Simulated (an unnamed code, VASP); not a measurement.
**Two plane-wave programs on Ta3AlN4**

```xyz
8
Lattice="2.9665 0.0000 0.0000 0.0000 4.3542 0.0000 0.0000 0.0000 6.3888" Properties=species:S:1:pos:R:3 pbc="T T T"
Ta    0.0000    0.0000    0.0000
Ta    1.4832    2.1771    1.5690
Ta    1.4832    2.1771    4.8198
Al    0.0000    0.0000    3.1944
N     0.0000    2.1771    0.0000
N     1.4832    0.0000    1.8224
N     0.0000    2.1771    3.1944
N     1.4832    0.0000    4.5665
```

Alike in both runs: functional PBE; k mesh 12 × 10 × 6; occupations gaussian, width 0.1 eV; no spin polarisation.

The unnamed code relaxed the structure, and its values are those at the end. VASP's run is a single point on that final structure, the one shown.

```csv
,VASP,unnamed code
version,VASP 6.6.1,unnamed code
potentials or method,"VASP PAW PBE potentials, release 64 (Ta_pv, Al, N)","scalar-relativistic, plane waves, PAW"
plane-wave cutoff (eV),520,420
valence electrons in the cell,56,62
```

|  | VASP | unnamed code | unnamed code less VASP |
| --- | --- | --- | --- |
| gap on the k mesh at the Fermi level (eV) | none | none | - |
| pressure (GPa) | 0.5 | 0.0 | -0.54 |
| rms of the force components (eV/Å) | 0.009 | 0.000 | -0.0087 |

A gap of «none» marks a metal or a gap that the smearing closes. VASP's potentials hold 56 valence electrons a cell and the unnamed code's 62, so a difference there can come from the potentials and not from the codes.

Neither program's run includes spin-orbit coupling.

Run times:

- unnamed code: 8.5 min of wall time on 1 thread of an Intel Xeon at 2.5 GHz (Skylake/Cascade Lake), started by `dft run input.yaml --threads 1 --pin off --max-ram 2560MiB --backend cpu --events-out ev --progress --plain --runs-dir out`.

Each run was timed once on a host shared with other jobs, which can slow it. The unnamed code's time covers its whole relaxation, of 8 steps. The unnamed code was a development build. These times show the scale of the cost.
